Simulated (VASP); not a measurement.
# Sn2Te3Se (P6/mmm) in VASP: further runs

Sn2Te3Se is run at these levels: PBE; tasks: single point, relaxation of cell and atoms.

All numbers are computed with VASP 6.6.1; they aren't measurements. Logs are shortened: lines on timing, memory, paths and dates and some standing lists are left out, and cuts for length are marked.

### Step 1. The cell of the first run

It takes space group P6/mmm (No. 191, hexagonal). Conventional cell: a = 6.871 Å, b = 6.871 Å, c = 5.237 Å, α = 90.00°, β = 90.00°, γ = 120.00°. Within 2.6 Å of Sn (site symmetry -6m2) lie 3 Te at 1.98 Å. Te (site symmetry mmm) has 2 Sn at 1.98 Å within 2.6 Å. Se (site symmetry 6/mmm) has 6 Te at 3.44 Å and 6 Sn at 3.97 Å within 4.5 Å.

The cell was generated, and may not be a known phase.

### Step 2. Single point, PBE

File INCAR:

```
  PREC = Accurate
  ENCUT = 520
  EDIFF = 1E-6
  ISMEAR = 0
  SIGMA = 0.1
  LREAL = False
  LASPH = True
  NELM = 60
  ALGO = Normal
  ISIF = 2
  LWAVE = False
  LCHARG = False
  GGA = PE
  NBANDS = 35
```

File KPOINTS:

```
regular mesh
0
Gamma
  3 3 4
```

File POSCAR:

```
Sn2Te3Se
1.0
    6.8705404800      0.0000000000      0.0000000000
   -3.4352702400      5.9500626000      0.0000000000
    0.0000000000      0.0000000000      5.2373602500
Sn Te Se
2 3 1
Direct
    0.3333333300      0.6666666700      0.5000000000
    0.6666666700      0.3333333300      0.5000000000
    0.5000000000      0.0000000000      0.5000000000
    0.0000000000      0.5000000000      0.5000000000
    0.5000000000      0.5000000000      0.5000000000
    0.0000000000      0.0000000000      0.5000000000
```

Potentials or basis: VASP PAW PBE potentials, release 64 (Sn_d, Te, Se).

Run with:

```console
> cat potpaw_PBE.64/Sn_d/POTCAR potpaw_PBE.64/Te/POTCAR potpaw_PBE.64/Se/POTCAR > POTCAR
> mpirun -np 1 vasp_std > vasp.out
```

OUTCAR:

```text
PREC = Accurate
   ENCUT = 520
   EDIFF = 1E-6
   ISMEAR = 0
   LREAL = False
   LASPH = True
   NELM = 60
   ISIF = 2
   GGA = PE

 ion  position               nearest neighbor table
   1  0.333  0.667  0.500-   4 1.98   3 1.98   5 1.98
   2  0.667  0.333  0.500-   4 1.98   3 1.98   5 1.98
   3  0.500  0.000  0.500-   1 1.98   2 1.98   4 3.44   5 3.44   5 3.44   4 3.44
   4  0.000  0.500  0.500-   1 1.98   2 1.98   5 3.44   5 3.44   3 3.44   3 3.44
   5  0.500  0.500  0.500-   1 1.98   2 1.98   4 3.44   4 3.44   3 3.44   3 3.44
   6  0.000  0.000  0.500-

  LATTYP: Found a hexagonal cell.
 ALAT       =     6.8705404800
 C/A-ratio  =     0.7622923211

  Lattice vectors:

 A1 = (   6.8705404800,   0.0000000000,   0.0000000000)
 A2 = (  -3.4352702400,   5.9500626000,   0.0000000000)
 A3 = (   0.0000000000,   0.0000000000,   5.2373602500)

Analysis of symmetry for initial positions (statically):
=====================================================================
 Subroutine PRICEL returns:
 Original cell was already a primitive cell.

 Routine SETGRP: Setting up the symmetry group for a
 hexagonal supercell.

 Subroutine GETGRP returns: Found 24 space group operations
 (whereof 24 operations were pure point group operations)
 out of a pool of 24 trial point group operations.

The static configuration has the point symmetry D_6h.

Analysis of symmetry for dynamics (positions and initial velocities):
=====================================================================
 Subroutine PRICEL returns:
 Original cell was already a primitive cell.

 Routine SETGRP: Setting up the symmetry group for a
 hexagonal supercell.

 Subroutine GETGRP returns: Found 24 space group operations
 (whereof 24 operations were pure point group operations)
 out of a pool of 24 trial point group operations.

The dynamic configuration has the point symmetry D_6h.

 Subroutine INISYM returns: Found 24 space group operations
 (whereof 24 operations are pure point group operations),
 and found     1 'primitive' translations

----------------------------------------------------------------------------------------

                                     Primitive cell

  volume of cell :     214.1041

  direct lattice vectors                    reciprocal lattice vectors
     6.870540480  0.000000000  0.000000000     0.145548957  0.084032729  0.000000000
    -3.435270240  5.950062600  0.000000000     0.000000000  0.168065459  0.000000000
     0.000000000  0.000000000  5.237360250     0.000000000  0.000000000  0.190935882

  length of vectors
     6.870540480  6.870540486  5.237360250     0.168065459  0.168065459  0.190935882

  position of ions in fractional coordinates (direct lattice)
     0.333333330  0.666666670  0.500000000
     0.666666670  0.333333330  0.500000000
     0.500000000  0.000000000  0.500000000
     0.000000000  0.500000000  0.500000000
     0.500000000  0.500000000  0.500000000
     0.000000000  0.000000000  0.500000000

  ion indices of the primitive-cell ions
   primitive index   ion index
                 1           1
                 2           2
                 3           3
                 4           4
                 5           5
                 6           6

----------------------------------------------------------------------------------------

 KPOINTS: regular mesh

Automatic generation of k-mesh.
 Grid dimensions read from file:
 generate k-points for:    3    3    4

 Generating k-lattice:

  Cartesian coordinates                     Fractional coordinates (reciprocal lattice)
     0.048516319  0.028010910  0.000000000     0.333333333  0.000000000  0.000000000
     0.000000000  0.056021820  0.000000000     0.000000000  0.333333333  0.000000000
     0.000000000  0.000000000  0.047733971     0.000000000  0.000000000  0.250000000

  Length of vectors
     0.056021820  0.056021820  0.047733971

  Shift w.r.t. Gamma in fractional coordinates (k-lattice)
     0.000000000  0.000000000  0.000000000

 Subroutine IBZKPT returns following result:
 ===========================================

 Found      9 irreducible k-points:

 Following reciprocal coordinates:
            Coordinates               Weight
  0.000000  0.000000  0.000000      1.000000
  0.333333 -0.000000  0.000000      6.000000
  0.333333  0.333333  0.000000      2.000000
  0.000000  0.000000  0.250000      2.000000
  0.333333 -0.000000  0.250000     12.000000
  0.333333  0.333333  0.250000      4.000000
  0.000000  0.000000  0.500000      1.000000
  0.333333 -0.000000  0.500000      6.000000
  0.333333  0.333333  0.500000      2.000000
   k-points           NKPTS =      9   k-points in BZ     NKDIM =      9   number of bands    NBANDS=     35
   number of dos      NEDOS =    301   number of ions     NIONS =      6
   total plane-waves  NPLWV = 116640
   dimension x,y,z NGX =    54 NGY =   54 NGZ =   40
   dimension x,y,z NGXF=   108 NGYF=  108 NGZF=   80
   ions per type =               2   3   1
   NGX,Y,Z   is equivalent  to a cutoff of  13.07, 13.07, 12.70 a.u.
   NGXF,Y,Z  is equivalent  to a cutoff of  26.13, 26.13, 25.39 a.u.
 SYSTEM =  unknown system
   PREC   = accura    normal or accurate (medium, high low for compatibility)
   ISTART =      0    job   : 0-new  1-cont  2-samecut
   ICHARG =      2    charge: 1-file 2-atom 10-const
   ISPIN  =      1    spin polarized calculation?
   LNONCOLLINEAR =      F non collinear calculations
   LSORBIT =      F    spin-orbit coupling
   LASPH  =      T    aspherical Exc in radial PAW
   ENCUT  =  520.0 eV  38.22 Ry    6.18 a.u.  12.77 12.77  9.74*2*pi/ulx,y,z
   NELM   =     60;   NELMIN=  2; NELMDL= -5     # of ELM steps
   EDIFF  = 0.1E-05   stopping-criterion for ELM
   LREAL  =      F    real-space projection
   EDIFFG = 0.1E-04   stopping-criterion for IOM
   NSW    =      0    number of steps for IOM
   IBRION =     -1    ionic relax: 0-MD 1-quasi-New 2-CG
   NFREE  =      0    steps in history (QN), initial steepest desc. (CG)
   ISIF   =      2    stress and relaxation
   ISYM   =      2    0-nonsym 1-usesym 2-fastsym
   POTIM  = 0.5000    time-step for ionic-motion
   TEBEG  =    0.0;   TEEND  =   0.0 temperature during run
   PSTRESS=    0.0 pullay stress
   NELECT =      52.0000    total number of electrons
   NUPDOWN=      -1.0000    fix difference up-down
   EMIN   =  10.00;   EMAX   =-10.00  energy-range for DOS
   EFERMI =   0.00;   METHOD = LEGACY
   ISMEAR =     0;   SIGMA  =   0.10  broadening in eV -4-tet -1-fermi 0-gaus
   EFERMI_NEDOS =   21; number of points for ismear=-14 and -15
   IALGO  =     38    algorithm
   IMIX   =      4    mixing-type and parameters
     AMIX     =   0.40;   BMIX     =  1.00
     AMIX_MAG =   1.60;   BMIX_MAG =  1.00
  volume/ion in A,a.u.               =      35.68       240.81
  Fermi-wavevector in a.u.,A,eV,Ry     =   1.021412  1.930189 14.194722  1.043283
  Thomas-Fermi vector in A             =   2.155035
   LORBIT       =      0    0 simple, 1 ext, 2 COOP (PROOUT), +10 PAW based schemes
   GGA     = PE    functional components
   LHFCALC =     F    Hartree Fock is set to
   AEXX    =    0.0000 exact exchange contribution
   IVDW    =     0    specifies the selected vdW correction
   LEPSILON=     F    determine dielectric tensor
   LRPA    =     F    only Hartree local field effects (RPA)
 non-spin polarized calculation
 Gauss-broadening in eV      SIGMA  =   0.10
  energy-cutoff  :      520.00
  volume of cell :      214.10
 maximum number of plane-waves:      5787
 NGX is ok and might be reduce to    54

 number of electron      51.9999977 magnetization

 Free energy of the ion-electron system (eV)
  ---------------------------------------------------
  ext. energy  EPLUGINS =         0.00000000
  ---------------------------------------------------
  free energy    TOTEN  =        22.96325834 eV

  energy without entropy =       23.00005051  energy(sigma->0) =       22.98165443

 E-fermi :   5.0219     XC(G=0):  -7.7843

 val. band max:        4.9780228822   @ k =   0.3333  -0.0000   0.0000
 cond. band min:       5.0633817674   @ k =   0.3333  -0.0000   0.0000
 fundamental gap:      0.0853588851
 Fermi energy:         5.0219293525

 k-point     1 :       0.0000    0.0000    0.0000
  band No.  band energies     occupation
      1     -21.4802      2.00000
      2     -21.4802      2.00000
      3     -21.2354      2.00000
      4     -21.2354      2.00000
      5     -20.5055      2.00000
      6     -20.4276      2.00000
[... 27 lines left out ...]
     34       9.4356      0.00000
     35       9.8433      0.00000

 k-point     2 :       0.3333   -0.0000    0.0000
  band No.  band energies     occupation
      1     -21.4311      2.00000
      2     -21.4278      2.00000
      3     -21.2917      2.00000
      4     -21.2841      2.00000
      5     -20.4866      2.00000
      6     -20.4419      2.00000
[... 27 lines left out ...]
     34      10.0499      0.00000
     35      10.3432      0.00000

 k-point     3 :       0.3333    0.3333    0.0000
  band No.  band energies     occupation
      1     -21.3665      2.00000
      2     -21.3609      2.00000
      3     -21.3609      2.00000
      4     -21.3483      2.00000
      5     -20.4631      2.00000
      6     -20.4631      2.00000
[... 27 lines left out ...]
     34      11.0475      0.00000
     35      11.1574      0.00000
[... 153 lines left out ...]
 k-point     8 :       0.3333   -0.0000    0.5000
  band No.  band energies     occupation
      1     -21.4310      2.00000
      2     -21.4278      2.00000
      3     -21.2917      2.00000
      4     -21.2841      2.00000
      5     -20.4863      2.00000
      6     -20.4416      2.00000
[... 27 lines left out ...]
     34      10.4075      0.00000
     35      10.8818      0.00000

 k-point     9 :       0.3333    0.3333    0.5000
  band No.  band energies     occupation
      1     -21.3665      2.00000
      2     -21.3608      2.00000
      3     -21.3608      2.00000
      4     -21.3482      2.00000
      5     -20.4628      2.00000
      6     -20.4628      2.00000
[... 27 lines left out ...]
     34      11.1702      0.00000
     35      11.1769      0.00000

------------------------ aborting loop because EDIFF is reached ----------------------------------------

  FORCE on cell =-STRESS in cart. coord.  units (eV):
  Direction    XX          YY          ZZ          XY          YZ          ZX
  --------------------------------------------------------------------------------------
  -------------------------------------------------------------------------------------
  Total      164.1669137    164.1669140      0.0848273      0.0000000      0.0000000      0.0000000
  in kB     1228.4891652   1228.4891679      0.6347773      0.0000000      0.0000000      0.0000000
  external PRESSURE =     819.2043701 kB  Pullay stress =       0.0000000 kB

 VOLUME and BASIS-vectors are now :
 -----------------------------------------------------------------------------
  energy-cutoff  :      520.00
  volume of cell :      214.10
      direct lattice vectors                 reciprocal lattice vectors
     6.870540480  0.000000000  0.000000000     0.145548957  0.084032729  0.000000000
    -3.435270240  5.950062600  0.000000000     0.000000000  0.168065459  0.000000000
     0.000000000  0.000000000  5.237360250     0.000000000  0.000000000  0.190935882

 POSITION                                       TOTAL-FORCE (eV/Angst)
 -----------------------------------------------------------------------------------
     -0.00000      3.96671      2.61868        -0.000000      0.000000     -0.000000
      3.43527      1.98335      2.61868         0.000000     -0.000000      0.000000
      3.43527      0.00000      2.61868         0.000000      0.000000      0.000000
     -1.71764      2.97503      2.61868        -0.000000      0.000000      0.000000
      1.71764      2.97503      2.61868        -0.000000      0.000000      0.000000
      0.00000      0.00000      2.61868         0.000000      0.000000      0.000000
 -----------------------------------------------------------------------------------
    total drift:                                0.000000      0.000000      0.000000

  FREE ENERGIE OF THE ION-ELECTRON SYSTEM (eV)
  ---------------------------------------------------
  free  energy   TOTEN  =        22.9632583426 eV

  energy  without entropy=       23.0000505109  energy(sigma->0) =       22.98165443
```

It took 3.3 min on 1 thread of Intel Xeon 8259CL, shared host; peak memory 0.36 GiB.

Results:

```yaml
Free_energy: 22.9633 eV
Pressure: 81.9 GPa
Band_gap_on_the_k_mesh: zero (bands 26 and 27 overlap by 0.19 eV)
```

Caveat: the stress differs along the axes, from 0 to 123 GPa; semilocal functionals underestimate gaps, and a narrow one can read as zero; spin-orbit coupling is left out, which moves the levels of the heavy elements.

[end of part 1 of 4]

The gap in the log of VASP goes by the Fermi energy; the results here count the filled bands.